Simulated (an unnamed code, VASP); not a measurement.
## BaGaGeH: VASP beside the unnamed code

Contents of INCAR:

```
SYSTEM = BaGaGeH
PREC = Accurate
ENCUT = 520
EDIFF = 1E-7
ISMEAR = 0
SIGMA = 0.03
LREAL = .False.
LASPH = .True.
NELM = 100
ALGO = Normal
ISIF = 2
LWAVE = .False.
LCHARG = .False.
NBANDS = 27
```

Contents of KPOINTS:

```
Automatic mesh
0
Gamma
  9 9 6
  0 0 0
```

POSCAR

```
BaGaGeH
1.0
    4.3757982845      0.0000000000      0.0000000000
   -2.1878991422      3.7895524762      0.0000000000
    0.0000000000      0.0000000000      5.5321350000
Ba Ga Ge H
1 1 1 1
Direct
    0.3333333333      0.6666666667      0.0000000000
    0.0000000000      0.0000000000      0.5506000000
    0.6666666667      0.3333333333      0.4463000000
    0.0000000000      0.0000000000      0.8830000000
```

Input for the unnamed code:

```yaml
crystal:
  lattice:
    - [4.3757982845, 0.0, 0.0]
    - [-2.1878991422, 3.7895524762, 0.0]
    - [0.0, 0.0, 5.532135]
  atoms:
    - { symbol: Ba, position: [0.3333333333, 0.6666666667, 0.0] }
    - { symbol: Ga, position: [0.0, 0.0, 0.5506] }
    - { symbol: Ge, position: [0.6666666667, 0.3333333333, 0.4463] }
    - { symbol: H, position: [0.0, 0.0, 0.883] }
basis:
  ecutwfc: 420
kpoints:
  mp_grid: { grid: [9, 9, 6] }
hamiltonian:
  xc: lda
scf:
  occupations: { method: gaussian, width: 0.03 }
output:
  forces: true
  stress: true
  eigenvalues: true
```

Change from the starting cell: strain +0.000 along x and y, +0.050 along z, atoms carried along.

Alike in both runs: task single point; functional LDA; k mesh 9 × 9 × 6; occupations gaussian, width 0.03 eV; no spin polarisation.

|  | VASP | unnamed code |
| --- | --- | --- |
| version | VASP 6.6.1 | unnamed code |
| potentials or method | VASP PAW LDA potentials, release 64 (Ba_sv, Ga_d, Ge_d, H), cutoff 520 eV | scalar-relativistic, plane waves, PAW |
| valence electrons in the cell | 38 | 38 |

The unnamed code gave:

| Quantity | Value |
| --- | --- |
| gap on the k mesh at the Fermi level (eV) | none |
| pressure (GPa) | -5.5 |
| traceless stress, the component that is largest in VASP (GPa) | -1.13 |
| rms of the force components (eV/Å) | 0.097 |

What did VASP give for the same quantities?

gap on the k mesh at the Fermi level (eV): none; pressure (GPa): -5.1; traceless stress, the component that is largest in VASP (GPa): -1.16; rms of the force components (eV/Å): 0.099.

LDA's correlation is that of Perdew and Zunger in VASP and of Perdew and Wang (1992) in the unnamed code. Atom by atom the forces differ by 0.010 eV/Å (rms over components). A gap of «none» marks a metal or a gap that the smearing closes.

Neither program's run includes spin-orbit coupling.
